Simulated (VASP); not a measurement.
# Bi (P6_3/mmc) in VASP: single point with r2SCAN

Aim: the single point of Bi with r2SCAN.

Program: VASP 6.6.1. These are calculated values, not measurements. Logs are shortened: lines on timing, memory, paths and dates and some standing lists are left out, and cuts for length are marked.

## (1) The cell of the first run

Symmetry: P6_3/mmc, No. 194, hexagonal system. Conventional cell: a = 3.658 Å, b = 3.658 Å, c = 5.699 Å, α = 90.00°, β = 90.00°, γ = 120.00°. Within 4.7 Å of Bi (site symmetry -6m2) lie 12 Bi at 3.55 to 3.66 Å.

This isn't the form of Bi at room conditions, which is rhombohedral.

## (2) Single point, r2SCAN

Input file POSCAR:

```
Bi
1.0
    3.6583430000      0.0000000000      0.0000000000
   -1.8291710000      3.1682240000      0.0000000000
    0.0000000000      0.0000000000      5.6993400000
Bi
2
Direct
    0.3333300000      0.6666700000      0.2500000000
    0.6666600000      0.3333300000      0.7500000000
```

Input file INCAR.step1:

```
SYSTEM = Bi
PREC     = Accurate       ! precision mode
ENCUT    = 520            ! plane-wave cutoff, eV
ISMEAR   = -1             ! smearing method
SIGMA    = 0.1            ! smearing width, eV
LREAL    = .FALSE.        ! projectors in reciprocal space
LASPH    = .TRUE.         ! aspherical terms in the spheres
NELM     = 60             ! most SCF steps
NBANDS   = 22             ! bands
GGA      = PE             ! functional
ALGO     = Normal         ! electronic algorithm
EDIFF    = 1E-4           ! SCF threshold, eV
LWAVE    = .TRUE.         ! write WAVECAR
LCHARG   = .FALSE.        ! write CHGCAR
```

Input file INCAR.step2:

```
SYSTEM = Bi
PREC     = Accurate       ! precision mode
ENCUT    = 520            ! plane-wave cutoff, eV
EDIFF    = 1E-6           ! SCF threshold, eV
ISMEAR   = -1             ! smearing method
SIGMA    = 0.1            ! smearing width, eV
LREAL    = .FALSE.        ! projectors in reciprocal space
LASPH    = .TRUE.         ! aspherical terms in the spheres
NELM     = 60             ! most SCF steps
ALGO     = Normal         ! electronic algorithm
ISIF     = 2              ! what is computed and relaxed
LWAVE    = .FALSE.        ! write WAVECAR
LCHARG   = .TRUE.         ! write CHGCAR
METAGGA  = R2SCAN         ! meta-GGA
LMIXTAU  = .TRUE.       
LELF     = .TRUE.         ! ELF
LVHAR    = .TRUE.       
NBANDS   = 22             ! bands
ISTART   = 1
```

Input file KPOINTS:

```
Automatic mesh
0
G
  11 11 6
  0 0 0
```

Potentials or basis: VASP PAW PBE potentials, release 64 (Bi_d).

The run is started by

```bash
cat potpaw_PBE.64/Bi_d/POTCAR > POTCAR
cp INCAR.step1 INCAR
mpirun -np 1 vasp_std > vasp.out
cp INCAR.step2 INCAR
mpirun -np 1 vasp_std > vasp.out
```

OUTCAR:

```text
SYSTEM = Bi
   PREC = Accurate
   ENCUT = 520
   EDIFF = 1E-6
   ISMEAR = -1
   LREAL = .FALSE.
   LASPH = .TRUE.
   NELM = 60
   ISIF = 2
   METAGGA = R2SCAN
   ISTART = 1

 ion  position               nearest neighbor table
   1  0.333  0.667  0.250-   2 3.55   2 3.55   2 3.55   2 3.55   2 3.55   2 3.55
   2  0.667  0.333  0.750-   1 3.55   1 3.55   1 3.55   1 3.55   1 3.55   1 3.55

  LATTYP: Found a hexagonal cell.
 ALAT       =     3.6583430000
 C/A-ratio  =     1.5579020338

  Lattice vectors:

 A1 = (   3.6583430000,   0.0000000000,   0.0000000000)
 A2 = (  -1.8291710000,   3.1682240000,   0.0000000000)
 A3 = (   0.0000000000,   0.0000000000,   5.6993400000)

Analysis of symmetry for initial positions (statically):
=====================================================================
 Subroutine PRICEL returns:
 Original cell was already a primitive cell.

 Routine SETGRP: Setting up the symmetry group for a
 hexagonal supercell.

 Subroutine GETGRP returns: Found  8 space group operations
 (whereof  2 operations were pure point group operations)
 out of a pool of 24 trial point group operations.

The static configuration has the point symmetry C_2 .
 The point group associated with its full space group is D_2h.

Analysis of symmetry for dynamics (positions and initial velocities):
=====================================================================
 Subroutine PRICEL returns:
 Original cell was already a primitive cell.

 Routine SETGRP: Setting up the symmetry group for a
 hexagonal supercell.

 Subroutine GETGRP returns: Found  8 space group operations
 (whereof  2 operations were pure point group operations)
 out of a pool of 24 trial point group operations.

The dynamic configuration has the point symmetry C_2 .
 The point group associated with its full space group is D_2h.

 Subroutine INISYM returns: Found  8 space group operations
 (whereof  2 operations are pure point group operations),
 and found     1 'primitive' translations

----------------------------------------------------------------------------------------

                                     Primitive cell

  volume of cell :      66.0579

  direct lattice vectors                    reciprocal lattice vectors
     3.658343000  0.000000000  0.000000000     0.273347797  0.157817081  0.000000000
    -1.829171000  3.168224000  0.000000000     0.000000000  0.315634248  0.000000000
     0.000000000  0.000000000  5.699340000     0.000000000  0.000000000  0.175458913

  length of vectors
     3.658343000  3.658347969  5.699340000     0.315634677  0.315634248  0.175458913

  position of ions in fractional coordinates (direct lattice)
     0.333330000  0.666670000  0.250000000
     0.666660000  0.333330000  0.750000000

  ion indices of the primitive-cell ions
   primitive index   ion index
                 1           1
                 2           2

----------------------------------------------------------------------------------------

 KPOINTS: Automatic mesh

Automatic generation of k-mesh.
 Grid dimensions read from file:
 generate k-points for:   11   11    6

 Generating k-lattice:

  Cartesian coordinates                     Fractional coordinates (reciprocal lattice)
     0.024849800  0.014347007  0.000000000     0.090909091  0.000000000  0.000000000
     0.000000000  0.028694023  0.000000000     0.000000000  0.090909091  0.000000000
     0.000000000  0.000000000  0.029243152     0.000000000  0.000000000  0.166666667

  Length of vectors
     0.028694062  0.028694023  0.029243152

  Shift w.r.t. Gamma in fractional coordinates (k-lattice)
     0.000000000  0.000000000  0.000000000

 Subroutine IBZKPT returns following result:
 ===========================================

 Found    144 irreducible k-points:

 Following reciprocal coordinates:
            Coordinates               Weight
  0.000000  0.000000  0.000000      1.000000
  0.090909  0.000000  0.000000      4.000000
  0.000000  0.090909  0.000000      2.000000
  0.181818  0.000000  0.000000      4.000000
  0.000000  0.181818  0.000000      2.000000
  0.272727  0.000000  0.000000      4.000000
[... 16 lines left out ...]
  0.454545  0.090909  0.000000      4.000000
 -0.090909 -0.454545  0.000000      2.000000
 [... further k-points ...]
   k-points           NKPTS =    144   k-points in BZ     NKDIM =    144   number of bands    NBANDS=     22
   number of dos      NEDOS =    301   number of ions     NIONS =      2
   total plane-waves  NPLWV =  32928
   dimension x,y,z NGX =    28 NGY =   28 NGZ =   42
   dimension x,y,z NGXF=    56 NGYF=   56 NGZF=   84
   ions per type =               2
   NGX,Y,Z   is equivalent  to a cutoff of  12.72, 12.72, 12.25 a.u.
   NGXF,Y,Z  is equivalent  to a cutoff of  25.45, 25.45, 24.50 a.u.
 SYSTEM =  Bi
   PREC   = accura    normal or accurate (medium, high low for compatibility)
   ISTART =      1    job   : 0-new  1-cont  2-samecut
   ICHARG =      0    charge: 1-file 2-atom 10-const
   ISPIN  =      1    spin polarized calculation?
   LNONCOLLINEAR =      F non collinear calculations
   LSORBIT =      F    spin-orbit coupling
   LASPH  =      T    aspherical Exc in radial PAW
   ENCUT  =  520.0 eV  38.22 Ry    6.18 a.u.   6.80  6.80 10.60*2*pi/ulx,y,z
   NELM   =     60;   NELMIN=  2; NELMDL=  0     # of ELM steps
   EDIFF  = 0.1E-05   stopping-criterion for ELM
   LREAL  =      F    real-space projection
   EDIFFG = 0.1E-04   stopping-criterion for IOM
   NSW    =      0    number of steps for IOM
   IBRION =     -1    ionic relax: 0-MD 1-quasi-New 2-CG
   NFREE  =      0    steps in history (QN), initial steepest desc. (CG)
   ISIF   =      2    stress and relaxation
   ISYM   =      2    0-nonsym 1-usesym 2-fastsym
   POTIM  = 0.5000    time-step for ionic-motion
   TEBEG  =    0.0;   TEEND  =   0.0 temperature during run
   PSTRESS=    0.0 pullay stress
   NELECT =      30.0000    total number of electrons
   NUPDOWN=      -1.0000    fix difference up-down
   EMIN   =  10.00;   EMAX   =-10.00  energy-range for DOS
   EFERMI =   0.00;   METHOD = LEGACY
   ISMEAR =    -1;   SIGMA  =   0.10  broadening in eV -4-tet -1-fermi 0-gaus
   EFERMI_NEDOS =   21; number of points for ismear=-14 and -15
   IALGO  =     38    algorithm
   IMIX   =      4    mixing-type and parameters
     AMIX     =   0.40;   BMIX     =  1.00
     AMIX_MAG =   1.60;   BMIX_MAG =  1.00
  volume/ion in A,a.u.               =      33.03       222.89
  Fermi-wavevector in a.u.,A,eV,Ry     =   1.258366  2.377967 21.544620  1.583485
  Thomas-Fermi vector in A             =   2.391979
   LORBIT       =      0    0 simple, 1 ext, 2 COOP (PROOUT), +10 PAW based schemes
   METAGGA = R2SCAN    functional components
   LHFCALC =     F    Hartree Fock is set to
   AEXX    =    0.0000 exact exchange contribution
   IVDW    =     0    specifies the selected vdW correction
   LEPSILON=     F    determine dielectric tensor
   LRPA    =     F    only Hartree local field effects (RPA)
 non-spin polarized calculation
  energy-cutoff  :      520.00
  volume of cell :       66.06
 maximum number of plane-waves:      1802
   NGX = 13   NGY = 13   NGZ = 21

 number of electron      29.9999996 magnetization

 Free energy of the ion-electron system (eV)
  ---------------------------------------------------
  ext. energy  EPLUGINS =         0.00000000
  ---------------------------------------------------
  free energy    TOTEN  =      -116.46547096 eV

  energy without entropy =     -116.42126632  energy(sigma->0) =     -116.44336864

 E-fermi :   7.1176     XC(G=0): -10.7728

 val. band max:        7.1146253735   @ k =   0.2727   0.2727   0.1667
 cond. band min:       7.2292535726   @ k =   0.4545  -0.0000   0.0000
 fundamental gap:      0.1146281991
 Fermi energy:         7.1176225815

 k-point     1 :       0.0000    0.0000    0.0000
  band No.  band energies     occupation
      1     -16.5783      2.00000
      2     -16.5756      2.00000
      3     -16.5624      2.00000
      4     -16.5624      2.00000
      5     -16.5617      2.00000
      6     -16.5617      2.00000
[... 14 lines left out ...]
     21      17.6462      0.00000
     22      17.6466      0.00000

 k-point     2 :       0.0909    0.0000    0.0000
  band No.  band energies     occupation
      1     -16.5823      2.00000
      2     -16.5753      2.00000
      3     -16.5648      2.00000
      4     -16.5643      2.00000
      5     -16.5554      2.00000
      6     -16.5547      2.00000
[... 14 lines left out ...]
     21      17.2160      0.00000
     22      17.7538      0.00000

 k-point     3 :       0.0000    0.0909    0.0000
  band No.  band energies     occupation
      1     -16.5823      2.00000
      2     -16.5753      2.00000
      3     -16.5648      2.00000
      4     -16.5643      2.00000
      5     -16.5554      2.00000
      6     -16.5547      2.00000
[... 14 lines left out ...]
     21      17.2160      0.00000
     22      17.7565      0.00000

 k-point     4 :       0.1818    0.0000    0.0000
  band No.  band energies     occupation
      1     -16.5963      2.00000
      2     -16.5728      2.00000
      3     -16.5718      2.00000
      4     -16.5666      2.00000
      5     -16.5494      2.00000
      6     -16.5341      2.00000
[... 14 lines left out ...]
     21      16.8200      0.00000
     22      17.1678      0.00000

 k-point     5 :       0.0000    0.1818    0.0000
  band No.  band energies     occupation
      1     -16.5963      2.00000
      2     -16.5728      2.00000
      3     -16.5718      2.00000
      4     -16.5666      2.00000
      5     -16.5494      2.00000
      6     -16.5341      2.00000
[... 417 lines left out ...]
 k-point    22 :      -0.4545    0.3636    0.0000
  band No.  band energies     occupation
      1     -16.6209      2.00000
      2     -16.6078      2.00000
      3     -16.5823      2.00000
      4     -16.5530      2.00000
      5     -16.5267      2.00000
      6     -16.5121      2.00000
[... 14 lines left out ...]
     21      16.7026      0.00000
     22      18.1445      0.00000

 k-point    23 :       0.4545    0.0909    0.0000
  band No.  band energies     occupation
      1     -16.6245      2.00000
      2     -16.6118      2.00000
      3     -16.5834      2.00000
      4     -16.5522      2.00000
      5     -16.5218      2.00000
      6     -16.5162      2.00000
[... 14 lines left out ...]
     21      16.6137      0.00000
     22      18.1255      0.00000

 k-point    24 :      -0.0909   -0.4545    0.0000
  band No.  band energies     occupation
      1     -16.6245      2.00000
      2     -16.6118      2.00000
      3     -16.5834      2.00000
      4     -16.5522      2.00000
      5     -16.5218      2.00000
      6     -16.5162      2.00000
[... 14 lines left out ...]
     21      16.6138      0.00000
     22      18.1256      0.00000

 [... further k-points ...]
[... 5 lines left out ...]
  --------------------------------------------------------------------------------------
  -------------------------------------------------------------------------------------
  Total       -1.4556861     -1.4556597     -0.5826322     -0.0000002     -0.0000000      0.0000000
  in kB      -35.3064011    -35.3057598    -14.1312367     -0.0000056     -0.0000000      0.0000000
  external PRESSURE =     -28.2477992 kB  Pullay stress =       0.0000000 kB

 VOLUME and BASIS-vectors are now :
 -----------------------------------------------------------------------------
  energy-cutoff  :      520.00
  volume of cell :       66.06
      direct lattice vectors                 reciprocal lattice vectors
     3.658343000  0.000000000  0.000000000     0.273347797  0.157817081  0.000000000
    -1.829171000  3.168224000  0.000000000     0.000000000  0.315634248  0.000000000
     0.000000000  0.000000000  5.699340000     0.000000000  0.000000000  0.175458913

 POSITION                                       TOTAL-FORCE (eV/Angst)
 -----------------------------------------------------------------------------------
     -0.00002      2.11216      1.42484         0.000000      0.000003     -0.000000
      1.82915      1.05606      4.27451        -0.000000     -0.000003      0.000000
 -----------------------------------------------------------------------------------
    total drift:                                0.000000      0.000000      0.000000

  FREE ENERGIE OF THE ION-ELECTRON SYSTEM (eV)
  ---------------------------------------------------
  free  energy   TOTEN  =      -116.4654709565 eV

  energy  without entropy=     -116.4212663178  energy(sigma->0) =     -116.44336864
```

Wall time 7 min (1 thread of Intel Xeon Platinum 8259CL at 2.50GHz (Skylake/Cascade Lake), shared host); peak memory 0.29 GiB.

What came out:

```yaml
Free_energy: -116.4655 eV
Pressure: -2.8 GPa
Band_gap_on_the_k_mesh: zero (bands 15 and 16 overlap by 5.94 eV)
```

Caveat: the PAW data sets were made with another functional, which shifts forces and pressure a little; spin-orbit coupling is left out, which moves the levels of the heavy elements.

The gap in the log of VASP goes by the Fermi energy; the results here count the filled bands.